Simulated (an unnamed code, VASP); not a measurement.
# Two plane-wave programs on Al3InAs4

Contents of INCAR:

```
PREC     = Accurate       # precision mode
ENCUT    = 520            # plane-wave cutoff, eV
EDIFF    = 1E-6           # SCF threshold, eV
ISMEAR   = 0              # smearing method
SIGMA    = 0.02           # smearing width, eV
LREAL    = F              # projectors in reciprocal space
LASPH    = T              # aspherical terms in the spheres
NELM     = 80             # most SCF steps
ALGO     = Normal         # electronic algorithm
ISIF     = 2              # what is computed and relaxed
LWAVE    = F              # write WAVECAR
LCHARG   = T              # write CHGCAR
GGA      = PE             # functional
LELF     = T              # ELF
LVHAR    = T            
NBANDS   = 31             # bands
```

The input KPOINTS:

```
regular mesh
0
Gamma
  8 4 4
```

The input POSCAR:

```
Al3InAs4
1.0
    4.1269293432      0.0000000000      0.0000000000
    0.0000000000      4.1296908240      5.8385457507
    0.0000000000     -4.1296908240      5.8385457507
Al In As
3 1 4
Direct
    0.0000000000      1.0000502251      1.0000502251
    0.5000000000      0.5005479424      0.9991985286
    0.5000000000      0.9991985286      0.5005479424
    0.0000000000      0.5007006378      0.5007006378
    0.0000000000      0.8911227425      0.3697221394
    0.5000000000      0.3635939016      0.3635939016
    0.0000000000      0.3697221394      0.8911227425
    0.5000000000      0.8750638826      0.8750638826
```

Input for the unnamed code:

```yaml
crystal:
  lattice:
    - [4.1269293432, 0.0, 0.0]
    - [0.0, 4.129690824, 5.8385457507]
    - [0.0, -4.129690824, 5.8385457507]
  atoms:
    - { symbol: Al, position: [0.0, 1.0000502251, 1.0000502251] }
    - { symbol: Al, position: [0.5, 0.5005479424, 0.9991985286] }
    - { symbol: Al, position: [0.5, 0.9991985286, 0.5005479424] }
    - { symbol: In, position: [0.0, 0.5007006378, 0.5007006378] }
    - { symbol: As, position: [0.0, 0.8911227425, 0.3697221394] }
    - { symbol: As, position: [0.5, 0.3635939016, 0.3635939016] }
    - { symbol: As, position: [0.0, 0.3697221394, 0.8911227425] }
    - { symbol: As, position: [0.5, 0.8750638826, 0.8750638826] }
basis:
  ecutwfc: 420
kpoints:
  mp_grid: { grid: [8, 4, 4] }
  band_path:
    path:
      - [[0.0, 0.0, 0.0], [0.0, 0.5, 0.5], [0.0, 0.62492638, 0.37507362]]
      - [[0.0, 0.37507362, -0.37507362], [0.0, 0.0, 0.0], [0.5, 0.0, 0.0], [0.5, 0.37507362, -0.37507362]]
      - [[0.5, 0.62492638, 0.37507362], [0.5, 0.5, 0.5], [0.0, 0.5, 0.5]]
      - [[0.0, 0.0, 0.0], [0.0, 0.5, 0.0], [0.5, 0.5, 0.0], [0.5, 0.0, 0.0], [0.5, 0.5, 0.5]]
    npoints: 14
hamiltonian:
  xc: pbe
scf:
  occupations: { method: gaussian, width: 0.02 }
  n_extra_bands: 20
output:
  forces: true
  stress: true
  eigenvalues: true
  populations: true
  dos: { projected: true, de: 0.02, nscf_kmesh: { grid: [12, 6, 6] } }
  bader: true
  write_density: true
  write_potential: true
  elf: true
  volumetric_format: npy
```

Alike in both runs: task single point; functional PBE; k mesh 8 × 4 × 4; occupations gaussian, width 0.02 eV; no spin polarisation.

|  | VASP | unnamed code |
| --- | --- | --- |
| version | VASP 6.6.1 | unnamed code |
| potentials or method | VASP PAW PBE potentials, release 64 (Al, In_d, As) | scalar-relativistic, plane waves, PAW |
| plane-wave cutoff (eV) | 520 | 420 |
| valence electrons in the cell | 42 | 82 |

VASP gave:

```
gap on the k mesh at the Fermi level (eV) : 0.97
least direct gap on the mesh (eV)         : 0.97
pressure (GPa)                            : 0.1
```

Problem. What did the unnamed code give for the same quantities?

Solution. gap on the k mesh at the Fermi level (eV): 0.97; least direct gap on the mesh (eV): 0.97; pressure (GPa): 0.0.

VASP's potentials hold 42 valence electrons a cell and the unnamed code's 82, so a difference there can come from the potentials and not from the codes.

Cost of the runs:

|  | unnamed code | VASP |
| --- | --- | --- |
| wall time | 9.2 min | not given |
| run on | 1 thread | 1 core |
| processor | Intel Xeon at 2.5 GHz (Skylake/Cascade Lake) | Intel Xeon 6975P-C (Granite Rapids) |
| launch command | `dft run input.yaml --threads 1 --pin off --max-ram 2560MiB --backend cpu --events-out ev --progress --plain --runs-dir out` | `mpirun -np 1 vasp_std > vasp.out` |

Each time is that of a single run on a host shared with other jobs, which can slow it. A run may also have computed things that aren't shown. The unnamed code was a development build. These times show the scale of the cost.
